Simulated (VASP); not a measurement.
# Hf in VASP: single point with LDA

Aim: the single point of Hf with LDA.

Everything below comes from runs of VASP 6.6.1. Logs are shortened: lines on timing, memory, paths and dates and some standing lists are left out, and cuts for length are marked.

## Step 1: The cell of the first run

The cell holds a slab with vacuum, 3 atoms: a = 3.181 Å, b = 3.181 Å, c = 24.828 Å, α = 90.00°, β = 90.00°, γ = 120.00°.

## Step 2: Single point, LDA

Input file INCAR:

```
SYSTEM = Hf
PREC = Accurate
ENCUT = 400
EDIFF = 1E-6
ISMEAR = 1
SIGMA = 0.1
LREAL = .FALSE.
LASPH = .TRUE.
NELM = 120
ALGO = Normal
ISIF = 2
LWAVE = .FALSE.
LCHARG = .FALSE.
LDIPOL = .TRUE.
IDIPOL = 3
DIPOL = 0.5 0.5 0.377
GGA = CA
NBANDS = 22
GGA_COMPAT = .FALSE.
NELMDL = -8
```

Input file KPOINTS:

```
regular mesh
0
G
  12 12 1
  0 0 0
```

Input file POSCAR:

```
Hf
1.0
    3.1813145224      0.0000000000      0.0000000000
   -1.5906572612      2.7550991938      0.0000000000
    0.0000000000      0.0000000000     24.8279726348
Hf
3
Direct
    0.6666666667      0.3333333333      0.2819400562
    0.3333333333      0.6666666667      0.3751813677
    0.6666666667      0.3333333333      0.4738965064
```

Potentials or basis: VASP PAW LDA potentials, release 64 (Hf_pv).

Started as:

```bash
cat potpaw_LDA.64/Hf_pv/POTCAR > POTCAR
mpirun -np 1 vasp_std > vasp.out
```

OUTCAR:

```text
SYSTEM = Hf
   PREC = Accurate
   ENCUT = 400
   EDIFF = 1E-6
   ISMEAR = 1
   LREAL = .FALSE.
   LASPH = .TRUE.
   NELM = 120
   ISIF = 2
   GGA = CA
   NELMDL = -8

 ion  position               nearest neighbor table
   1  0.667  0.333  0.282-   2 2.96   2 2.96   2 2.96
   2  0.333  0.667  0.375-   1 2.96   1 2.96   1 2.96   3 3.06   3 3.06   3 3.06
   3  0.667  0.333  0.474-   2 3.06   2 3.06   2 3.06

  LATTYP: Found a hexagonal cell.
 ALAT       =     3.1813145224
 C/A-ratio  =     7.8043124815

  Lattice vectors:

 A1 = (   3.1813145224,   0.0000000000,   0.0000000000)
 A2 = (  -1.5906572612,   2.7550991938,   0.0000000000)
 A3 = (   0.0000000000,   0.0000000000,  24.8279726348)

Analysis of symmetry for initial positions (statically):
=====================================================================
 Subroutine PRICEL returns:
 Original cell was already a primitive cell.

 Routine SETGRP: Setting up the symmetry group for a
 hexagonal supercell.

 Subroutine GETGRP returns: Found  6 space group operations
 (whereof  6 operations were pure point group operations)
 out of a pool of 24 trial point group operations.

The static configuration has the point symmetry C_3v.

Analysis of symmetry for dynamics (positions and initial velocities):
=====================================================================
 Subroutine PRICEL returns:
 Original cell was already a primitive cell.

 Routine SETGRP: Setting up the symmetry group for a
 hexagonal supercell.

 Subroutine GETGRP returns: Found  6 space group operations
 (whereof  6 operations were pure point group operations)
 out of a pool of 24 trial point group operations.

The dynamic configuration has the point symmetry C_3v.

 Subroutine INISYM returns: Found  6 space group operations
 (whereof  6 operations are pure point group operations),
 and found     1 'primitive' translations

----------------------------------------------------------------------------------------

                                     Primitive cell

  volume of cell :     217.6131

  direct lattice vectors                    reciprocal lattice vectors
     3.181314522  0.000000000  0.000000000     0.314335471  0.181481669  0.000000000
    -1.590657261  2.755099194  0.000000000     0.000000000  0.362963338  0.000000000
     0.000000000  0.000000000 24.827972635     0.000000000  0.000000000  0.040277151

  length of vectors
[... 84 lines left out ...]
   ISIF   =      2    stress and relaxation
   ISYM   =      2    0-nonsym 1-usesym 2-fastsym
   POTIM  = 0.5000    time-step for ionic-motion
   TEBEG  =    0.0;   TEEND  =   0.0 temperature during run
   PSTRESS=    0.0 pullay stress
   NELECT =      30.0000    total number of electrons
   NUPDOWN=      -1.0000    fix difference up-down
   EMIN   =  10.00;   EMAX   =-10.00  energy-range for DOS
   EFERMI =   0.00;   METHOD = LEGACY
   ISMEAR =     1;   SIGMA  =   0.10  broadening in eV -4-tet -1-fermi 0-gaus
   EFERMI_NEDOS =   21; number of points for ismear=-14 and -15
   IALGO  =     38    algorithm
   IMIX   =      4    mixing-type and parameters
     AMIX     =   0.40;   BMIX     =  1.00
     AMIX_MAG =   1.60;   BMIX_MAG =  1.00
  volume/ion in A,a.u.               =      72.54       489.51
  Fermi-wavevector in a.u.,A,eV,Ry     =   0.845708  1.598156  9.731176  0.715221
  Thomas-Fermi vector in A             =   1.960939
   LORBIT       =      0    0 simple, 1 ext, 2 COOP (PROOUT), +10 PAW based schemes
   GGA     = CA    functional components
   LHFCALC =     F    Hartree Fock is set to
   AEXX    =    0.0000 exact exchange contribution
   IVDW    =     0    specifies the selected vdW correction
   LEPSILON=     F    determine dielectric tensor
   LRPA    =     F    only Hartree local field effects (RPA)
 non-spin polarized calculation
 Methfessel and Paxton  Order N= 1 SIGMA  =   0.10
  energy-cutoff  :      400.00
  volume of cell :      217.61
 maximum number of plane-waves:      3985
 NGX is ok and might be reduce to    24

 dipolmoment           0.000000      0.000000      0.002038 electrons x Angstroem

 number of electron      29.9999997 magnetization

 dipolmoment           0.000000      0.000000     -0.001807 electrons x Angstroem

 Free energy of the ion-electron system (eV)
  ---------------------------------------------------
  ext. energy  EPLUGINS =         0.00000000
  ---------------------------------------------------
  free energy    TOTEN  =       -29.87198745 eV

  energy without entropy =      -29.87007848  energy(sigma->0) =      -29.87135113

 E-fermi :  -1.5372     XC(G=0):  -4.3223

 val. band max:       -1.5636687670   @ k =   0.0833   0.0833   0.0000
 cond. band min:      -1.5316702441   @ k =   0.0833   0.0000   0.0000
 fundamental gap:      0.0319985230
 Fermi energy:        -1.5372050037

 k-point     1 :       0.0000    0.0000    0.0000
  band No.  band energies     occupation
      1     -32.4166      2.00000
      2     -32.2092      2.00000
      3     -31.7747      2.00000
      4     -31.7747      2.00000
      5     -31.7171      2.00000
      6     -31.7171      2.00000
[... 464 lines left out ...]
     21       2.2757      0.00000
     22       2.5675      0.00000

------------------------ aborting loop because EDIFF is reached ----------------------------------------

 vacuum level on the upper side and lower side of the slab       (xc-potential included)        -0.026         0.010

  FORCE on cell =-STRESS in cart. coord.  units (eV):
  Direction    XX          YY          ZZ          XY          YZ          ZX
  --------------------------------------------------------------------------------------
  -------------------------------------------------------------------------------------
  Total       -4.3181994     -4.3181994     -0.8917486     -0.0000000      0.0000000     -0.0000000
  in kB      -31.7927553    -31.7927553     -6.5655020     -0.0000000      0.0000000     -0.0000000
  external PRESSURE =     -23.3836708 kB  Pullay stress =       0.0000000 kB

 VOLUME and BASIS-vectors are now :
 -----------------------------------------------------------------------------
  energy-cutoff  :      400.00
  volume of cell :      217.61
      direct lattice vectors                 reciprocal lattice vectors
     3.181314522  0.000000000  0.000000000     0.314335471  0.181481669  0.000000000
    -1.590657261  2.755099194  0.000000000     0.000000000  0.362963338  0.000000000
     0.000000000  0.000000000 24.827972635     0.000000000  0.000000000  0.040277151

 POSITION                                       TOTAL-FORCE (eV/Angst)
 -----------------------------------------------------------------------------------
      1.59066      0.91837      7.00000        -0.000000      0.000000     -0.086556
     -0.00000      1.83673      9.31499         0.000000     -0.000000      0.520353
      1.59066      0.91837     11.76589         0.000000      0.000000     -0.433797
 -----------------------------------------------------------------------------------
    total drift:                               -0.000000      0.000000     -0.001909

  FREE ENERGIE OF THE ION-ELECTRON SYSTEM (eV)
  ---------------------------------------------------
  free  energy   TOTEN  =       -29.8719874515 eV

  energy  without entropy=      -29.8700784774  energy(sigma->0) =      -29.87135113

 vacuum level on the upper side and lower side of the slab         2.906         2.945
```

Wall time 3.4 min (1 thread of Intel Xeon (Emerald Rapids), shared host); peak memory 0.24 GiB.

Results:

| Item | Value |
| --- | --- |
| Free energy | -29.8720 eV |
| Largest force | 0.520 eV/Å |
| Band gap on the k mesh | zero (bands 15 and 16 overlap by 1.37 eV) |

Forces in eV/Å, atoms in the order of the input:
```
Hf   0.000  0.000 -0.087
Hf   0.000  0.000  0.520
Hf   0.000  0.000 -0.434
```

Caveat: spin-orbit coupling is left out, which moves the levels of the heavy elements.

The gap in the log of VASP goes by the Fermi energy; the results here count the filled bands.